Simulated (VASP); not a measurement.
# CdSiP2 (I-42d) in VASP: settings compared

Aim: see how the results for CdSiP2 move with the level of theory and the settings. Levels: PBE, r2SCAN. Tasks: relaxation of cell and atoms, single point.

Everything below comes from runs of VASP 6.6.1. Logs are shortened: lines on timing, memory, paths and dates and some standing lists are left out, and cuts for length are marked.

## 1. The cell of the first run

The structure is tetragonal, space group I-42d (No. 122). Conventional cell: a = 5.687 Å, b = 5.687 Å, c = 10.497 Å, α = 90.00°, β = 90.00°, γ = 90.00°. Cd (site symmetry -4) has 4 P at 2.57 Å within 3.4 Å. Si (site symmetry -4) has 4 P at 2.25 Å within 3.0 Å. Within 3.0 Å of P (site symmetry 2) lie 2 Si at 2.25 Å and 2 Cd at 2.57 Å.

## 2. Relaxation of cell and atoms, PBE

INCAR

```
SYSTEM = CdSiP2
PREC     = Accurate       ! precision mode
ENCUT    = 500            ! plane-wave cutoff, eV
EDIFF    = 1E-7           ! SCF threshold, eV
ISMEAR   = -1             ! smearing method
SIGMA    = 0.02           ! smearing width, eV
LREAL    = .FALSE.        ! projectors in reciprocal space
LASPH    = .TRUE.         ! aspherical terms in the spheres
NELM     = 120            ! most SCF steps
ALGO     = Normal         ! electronic algorithm
ISIF     = 3              ! what is computed and relaxed
LWAVE    = .FALSE.        ! write WAVECAR
LCHARG   = .FALSE.        ! write CHGCAR
GGA      = PE             ! functional
IBRION   = 2              ! ionic algorithm
NSW      = 80             ! ionic steps
EDIFFG   = -0.005         ! ionic threshold
GGA_COMPAT= .FALSE.      
NELMIN   = 4
```

KPOINTS

```
Automatic mesh
0
G
  6 6 6
  0 0 0
```

POSCAR

```
CdSiP2
1.0
   -2.8436137418      2.8436137418      5.2485579018
    2.8436137418     -2.8436137418      5.2485579018
    2.8436137418      2.8436137418     -5.2485579018
Cd Si P
2 2 4
Direct
    0.7500000000      0.2500000000      0.5000000000
    0.0000000000      0.0000000000      0.0000000000
    0.5000000000      0.5000000000      0.0000000000
    0.2500000000      0.7500000000      0.5000000000
    0.8750000000      0.8281283000      0.4531283000
    0.1718717000      0.6250000000      0.0468717000
    0.3750000000      0.4218717000      0.5468717000
    0.5781283000      0.1250000000      0.9531283000
```

Potentials or basis: VASP PAW PBE potentials, release 64 (Cd, Si, P).

Launch:

```bash
$ cat potpaw_PBE.64/Cd/POTCAR potpaw_PBE.64/Si/POTCAR potpaw_PBE.64/P/POTCAR > POTCAR
$ mpirun -np 1 vasp_std > vasp.out
```

OUTCAR:

```text
SYSTEM = CdSiP2
   PREC = Accurate
   ENCUT = 500
   EDIFF = 1E-7
   ISMEAR = -1
   LREAL = .FALSE.
   LASPH = .TRUE.
   NELM = 120
   ISIF = 3
   GGA = PE
   IBRION = 2
   NSW = 80
   EDIFFG = -0.005
   NELMIN = 4

 ion  position               nearest neighbor table
   1  0.750  0.250  0.500-   7 2.57   8 2.57   6 2.57   5 2.57
   2  0.000  0.000  0.000-   6 2.57   5 2.57   8 2.57   7 2.57
   3  0.500  0.500  0.000-   5 2.25   6 2.25   7 2.25   8 2.25
   4  0.250  0.750  0.500-   5 2.25   6 2.25   7 2.25   8 2.25
   5  0.875  0.828  0.453-   3 2.25   4 2.25   2 2.57   1 2.57
   6  0.172  0.625  0.047-   3 2.25   4 2.25   2 2.57   1 2.57
   7  0.375  0.422  0.547-   3 2.25   4 2.25   1 2.57   2 2.57
   8  0.578  0.125  0.953-   3 2.25   4 2.25   1 2.57   2 2.57

  LATTYP: Found a body centered tetragonal cell.
 ALAT       =     5.6872274836
 C/A-ratio  =     1.8457351730

  Lattice vectors:

 A1 = (  -2.8436137418,   2.8436137418,   5.2485579018)
 A2 = (   2.8436137418,  -2.8436137418,   5.2485579018)
 A3 = (   2.8436137418,   2.8436137418,  -5.2485579018)

Analysis of symmetry for initial positions (statically):
=====================================================================
 Subroutine PRICEL returns:
 Original cell was already a primitive cell.

 Routine SETGRP: Setting up the symmetry group for a
 body centered tetragonal supercell.

 Subroutine GETGRP returns: Found  8 space group operations
 (whereof  4 operations were pure point group operations)
 out of a pool of 16 trial point group operations.

The static configuration has the point symmetry S_4 .
 The point group associated with its full space group is D_2d.

Analysis of symmetry for dynamics (positions and initial velocities):
=====================================================================
 Subroutine PRICEL returns:
 Original cell was already a primitive cell.

 Routine SETGRP: Setting up the symmetry group for a
 body centered tetragonal supercell.

 Subroutine GETGRP returns: Found  8 space group operations
 (whereof  4 operations were pure point group operations)
 out of a pool of 16 trial point group operations.

The dynamic configuration has the point symmetry S_4 .
 The point group associated with its full space group is D_2d.

 Subroutine INISYM returns: Found  8 space group operations
 (whereof  4 operations are pure point group operations),
 and found     1 'primitive' translations

----------------------------------------------------------------------------------------

                                     Primitive cell

  volume of cell :     169.7623

  direct lattice vectors                    reciprocal lattice vectors
    -2.843613742  2.843613742  5.248557902     0.000000000  0.175832601  0.095264263
     2.843613742 -2.843613742  5.248557902     0.175832601  0.000000000  0.095264263
     2.843613742  2.843613742 -5.248557902     0.175832601  0.175832601  0.000000000

  length of vectors
     6.612082749  6.612082749  6.612082749     0.199980957  0.199980957  0.248664849

  position of ions in fractional coordinates (direct lattice)
     0.750000000  0.250000000  0.500000000
     0.000000000  0.000000000  0.000000000
     0.500000000  0.500000000  0.000000000
     0.250000000  0.750000000  0.500000000
     0.875000000  0.828128300  0.453128300
     0.171871700  0.625000000  0.046871700
     0.375000000  0.421871700  0.546871700
     0.578128300  0.125000000  0.953128300

  ion indices of the primitive-cell ions
   primitive index   ion index
                 1           1
                 2           2
                 3           3
                 4           4
                 5           5
                 6           6
                 7           7
                 8           8

----------------------------------------------------------------------------------------

 KPOINTS: Automatic mesh

Automatic generation of k-mesh.
 Grid dimensions read from file:
 generate k-points for:    6    6    6

 Generating k-lattice:

  Cartesian coordinates                     Fractional coordinates (reciprocal lattice)
     0.000000000  0.029305433  0.015877377     0.166666667  0.000000000  0.000000000
     0.029305433  0.000000000  0.015877377     0.000000000  0.166666667  0.000000000
     0.029305433  0.029305433  0.000000000     0.000000000  0.000000000  0.166666667

  Length of vectors
     0.033330160  0.033330160  0.041444141

  Shift w.r.t. Gamma in fractional coordinates (k-lattice)
     0.000000000  0.000000000  0.000000000

 Subroutine IBZKPT returns following result:
 ===========================================

 Found     30 irreducible k-points:

 Following reciprocal coordinates:
            Coordinates               Weight
  0.000000  0.000000  0.000000      1.000000
  0.166667  0.000000  0.000000      8.000000
  0.333333  0.000000 -0.000000      8.000000
  0.500000  0.000000  0.000000      4.000000
  0.166667  0.166667  0.000000      8.000000
  0.333333  0.166667 -0.000000     16.000000
[... 16 lines left out ...]
 -0.333333 -0.333333  0.166667      8.000000
 -0.166667 -0.333333  0.166667      8.000000
 [... further k-points ...]
   k-points           NKPTS =     30   k-points in BZ     NKDIM =     30   number of bands    NBANDS=     31
   number of dos      NEDOS =    301   number of ions     NIONS =      8
   total plane-waves  NPLWV = 110592
   dimension x,y,z NGX =    48 NGY =   48 NGZ =   48
   dimension x,y,z NGXF=    96 NGYF=   96 NGZF=   96
   ions per type =               2   2   4
   NGX,Y,Z   is equivalent  to a cutoff of  12.07, 12.07, 12.07 a.u.
   NGXF,Y,Z  is equivalent  to a cutoff of  24.14, 24.14, 24.14 a.u.
 SYSTEM =  CdSiP2
   PREC   = accura    normal or accurate (medium, high low for compatibility)
   ISTART =      0    job   : 0-new  1-cont  2-samecut
   ICHARG =      2    charge: 1-file 2-atom 10-const
   ISPIN  =      1    spin polarized calculation?
   LNONCOLLINEAR =      F non collinear calculations
   LSORBIT =      F    spin-orbit coupling
   LASPH  =      T    aspherical Exc in radial PAW
   ENCUT  =  500.0 eV  36.75 Ry    6.06 a.u.  12.06 12.06 12.06*2*pi/ulx,y,z
   NELM   =    120;   NELMIN=  4; NELMDL= -5     # of ELM steps
   EDIFF  = 0.1E-06   stopping-criterion for ELM
   LREAL  =      F    real-space projection
   EDIFFG = -.5E-02   stopping-criterion for IOM
   NSW    =     80    number of steps for IOM
   IBRION =      2    ionic relax: 0-MD 1-quasi-New 2-CG
   NFREE  =      1    steps in history (QN), initial steepest desc. (CG)
   ISIF   =      3    stress and relaxation
   ISYM   =      2    0-nonsym 1-usesym 2-fastsym
   POTIM  = 0.5000    time-step for ionic-motion
   TEBEG  =    0.0;   TEEND  =   0.0 temperature during run
   PSTRESS=    0.0 pullay stress
   NELECT =      52.0000    total number of electrons
   NUPDOWN=      -1.0000    fix difference up-down
   EMIN   =  10.00;   EMAX   =-10.00  energy-range for DOS
   EFERMI =   0.00;   METHOD = LEGACY
   ISMEAR =    -1;   SIGMA  =   0.02  broadening in eV -4-tet -1-fermi 0-gaus
   EFERMI_NEDOS =   21; number of points for ismear=-14 and -15
   IALGO  =     38    algorithm
   IMIX   =      4    mixing-type and parameters
     AMIX     =   0.40;   BMIX     =  1.00
     AMIX_MAG =   1.60;   BMIX_MAG =  1.00
  volume/ion in A,a.u.               =      21.22       143.20
  Fermi-wavevector in a.u.,A,eV,Ry     =   1.103559  2.085424 16.569752  1.217842
  Thomas-Fermi vector in A             =   2.240019
   LORBIT       =      0    0 simple, 1 ext, 2 COOP (PROOUT), +10 PAW based schemes
   GGA     = PE    functional components
   LHFCALC =     F    Hartree Fock is set to
   AEXX    =    0.0000 exact exchange contribution
   IVDW    =     0    specifies the selected vdW correction
   LEPSILON=     F    determine dielectric tensor
   LRPA    =     F    only Hartree local field effects (RPA)
 conjugate gradient relaxation of ions
 non-spin polarized calculation
  energy-cutoff  :      500.00
  volume of cell :      169.76
 maximum number of plane-waves:      4352
   NGX = 25   NGY = 25   NGZ = 25

--------------------------------------- Ionic step        1  -------------------------------------------

 number of electron      51.9999997 magnetization

 Free energy of the ion-electron system (eV)
  ---------------------------------------------------
  ext. energy  EPLUGINS =         0.00000000
  ---------------------------------------------------
  free energy    TOTEN  =       -35.56673697 eV

  energy without entropy =      -35.56673697  energy(sigma->0) =      -35.56673697

------------------------ aborting loop because EDIFF is reached ----------------------------------------

  FORCE on cell =-STRESS in cart. coord.  units (eV):
  Direction    XX          YY          ZZ          XY          YZ          ZX
  --------------------------------------------------------------------------------------
  -------------------------------------------------------------------------------------
  Total        1.9115361      1.9115361      1.8233641      0.0000000      0.0000000      0.0000000
  in kB       18.0406382     18.0406382     17.2084914      0.0000000      0.0000000      0.0000000
  external PRESSURE =      17.7632560 kB  Pullay stress =       0.0000000 kB
[... 237 lines left out ...]
  energy  without entropy=      -35.5876800421  energy(sigma->0) =      -35.58768004

--------------------------------------- Ionic step        7  -------------------------------------------

 number of electron      52.0000009 magnetization

 Free energy of the ion-electron system (eV)
  ---------------------------------------------------
  ext. energy  EPLUGINS =         0.00000000
  ---------------------------------------------------
  free energy    TOTEN  =       -35.58769000 eV

  energy without entropy =      -35.58769000  energy(sigma->0) =      -35.58769000

 E-fermi :   4.2115     XC(G=0):  -9.5200

 val. band max:        3.7994875937   @ k =   0.0000   0.0000   0.0000
 cond. band min:       5.2226485949   @ k =   0.0000   0.0000   0.0000
 fundamental gap:      1.4231610012
 Fermi energy:         4.2115019958

 k-point     1 :       0.0000    0.0000    0.0000
  band No.  band energies     occupation
      1      -8.7263      2.00000
      2      -6.2884      2.00000
      3      -6.2741      2.00000
      4      -6.2741      2.00000
      5      -4.8287      2.00000
      6      -4.2700      2.00000
[... 805 lines left out ...]
     30       6.4622      0.00000
     31       6.8301      0.00000

 [... further k-points ...]
[... 5 lines left out ...]
  --------------------------------------------------------------------------------------
  -------------------------------------------------------------------------------------
  Total        0.0002030      0.0002030      0.0205510      0.0000000     -0.0000000      0.0000000
  in kB        0.0018742      0.0018742      0.1897365      0.0000000     -0.0000000      0.0000000
  external PRESSURE =       0.0644950 kB  Pullay stress =       0.0000000 kB
[... 23 lines left out ...]
  FREE ENERGIE OF THE ION-ELECTRON SYSTEM (eV)
  ---------------------------------------------------
  free  energy   TOTEN  =       -35.5876899953 eV

  energy  without entropy=      -35.5876899953  energy(sigma->0) =      -35.58769000

 reached required accuracy - stopping structural energy minimisation
```

Run time: 6.1 min. Hardware: 1 thread of AMD EPYC 9R45 (Zen 5), shared host; peak memory 0.39 GiB.

What came out:

| Quantity | Value |
| --- | --- |
| Free energy | -35.5877 eV |
| Relaxed volume | 21.69 Å³/atom |
| Relaxed cell | a = 6.661 Å, b = 6.661 Å, c = 6.661 Å, α = 129.06°, β = 129.06°, γ = 74.91° |
| Space group after relaxing (to 0.1 Å) | I-42d (No. 122) |
| Energy gained by relaxing | 2.6 meV/atom |
| Ionic steps | 7 |
| Pressure after relaxing | 0.0 GPa |
| Band gap on the k mesh | 1.42 eV |

The path:
```tsv
step	energy change (eV)	largest force (eV/Å)	pressure (GPa)	volume (Å³)
1	0.0000	0.0711	1.78	169.76
2	-0.0152	0.0208	-0.88	175.61
3	-0.0209	0.0098	0.00	173.56
4	-0.0209	0.0086	-0.03	173.64
5	-0.0209	0.0056	0.01	173.53
6	-0.0209	0.0053	0.02	173.52
7	-0.0210	0.0016	0.01	173.54
```

Final structure:
```yaml
crystal:
  lattice:
    - [-2.86440, 2.86440, 5.28766]
    - [2.86440, -2.86440, 5.28766]
    - [2.86440, 2.86440, -5.28766]
  atoms:
    - { symbol: Cd, position: [0.75000, 0.25000, 0.50000] }
    - { symbol: Cd, position: [0.00000, 0.00000, 0.00000] }
    - { symbol: Si, position: [0.50000, 0.50000, 0.00000] }
    - { symbol: Si, position: [0.25000, 0.75000, 0.50000] }
    - { symbol: P, position: [0.87500, 0.82867, 0.45367] }
    - { symbol: P, position: [0.17133, 0.62500, 0.04633] }
    - { symbol: P, position: [0.37500, 0.42133, 0.54633] }
    - { symbol: P, position: [0.57867, 0.12500, 0.95367] }
```

A k mesh can miss the band edges.

## 3. Single point, PBE

INCAR

```
SYSTEM = CdSiP2
PREC     = Accurate       ! precision mode
ENCUT    = 500            ! plane-wave cutoff, eV
EDIFF    = 1E-6           ! SCF threshold, eV
ISMEAR   = -1             ! smearing method
SIGMA    = 0.02           ! smearing width, eV
LREAL    = .False.        ! projectors in reciprocal space
LASPH    = .True.         ! aspherical terms in the spheres
NELM     = 120            ! most SCF steps
ALGO     = Normal         ! electronic algorithm
ISIF     = 2              ! what is computed and relaxed
LWAVE    = .False.        ! write WAVECAR
LCHARG   = .False.        ! write CHGCAR
GGA      = PE             ! functional
NBANDS   = 36             ! bands
GGA_COMPAT= .False.
```

KPOINTS

```
regular mesh
0
Gamma
  6 6 6
  0 0 0
```

POSCAR

```
CdSiP2
1.0
   -2.8468551885      2.8468551885      5.2420618343
    2.8468551885     -2.8468551885      5.2420618343
    2.8468551885      2.8468551885     -5.2420618343
Cd Si P
2 2 4
Direct
    0.7500000000      0.2500000000      0.5000000000
    0.0000000000      0.0000000000      0.0000000000
    0.5000000000      0.5000000000      0.0000000000
    0.2500000000      0.7500000000      0.5000000000
    0.8750000000      0.8288409815      0.4538409815
    0.1711590185      0.6250000000      0.0461590185
    0.3750000000      0.4211590185      0.5461590185
    0.5788409815      0.1250000000      0.9538409815
```

Potentials or basis: VASP PAW PBE potentials, release 64 (Cd, Si, P).

Launch:

```bash
$ cat potpaw_PBE.64/Cd/POTCAR potpaw_PBE.64/Si/POTCAR potpaw_PBE.64/P/POTCAR > POTCAR
$ mpirun -np 1 vasp_std > vasp.out
```

It took 1.9 min on 1 thread of Intel Xeon 6975P-C (Granite Rapids), shared host; peak memory 0.41 GiB.

It converged, with:

```yaml
Free_energy: -35.5694 eV
Pressure: 1.7 GPa
Largest_force: 0.020 eV/Å
Band_gap_on_the_k_mesh: 1.37 eV
```

Forces on the atoms (eV/Å):
```
Cd   0.000  0.000  0.000
Cd   0.000  0.000  0.000
Si   0.000  0.000  0.000
Si   0.000  0.000  0.000
P    0.020  0.000  0.000
P    0.000 -0.020  0.000
P   -0.020  0.000  0.000
P    0.000  0.020  0.000
```

Levels at points of the mesh, in eV from the valence-band top:
```csv
k point,band 22,band 23,band 24,band 25,band 26,band 27,band 28,band 29,band 30,band 31
"(0.00, 0.00, 0.00)",-1.93,-1.93,-0.27,-0.27,0.00,1.37,1.95,1.98,3.33,3.33
"(0.50, 0.00, 0.00)",-2.62,-1.76,-1.56,-0.88,-0.51,2.47,2.80,2.97,4.02,4.33
"(0.50, 0.50, 0.00)",-1.79,-0.89,-0.89,-0.44,-0.44,1.89,1.89,2.98,2.98,3.76
"(0.50, 0.50, 0.50)",-1.89,-1.83,-1.83,-0.74,-0.74,1.97,1.97,2.02,2.02,3.06
```

A k mesh can miss the band edges.

[end of part 1 of 2]
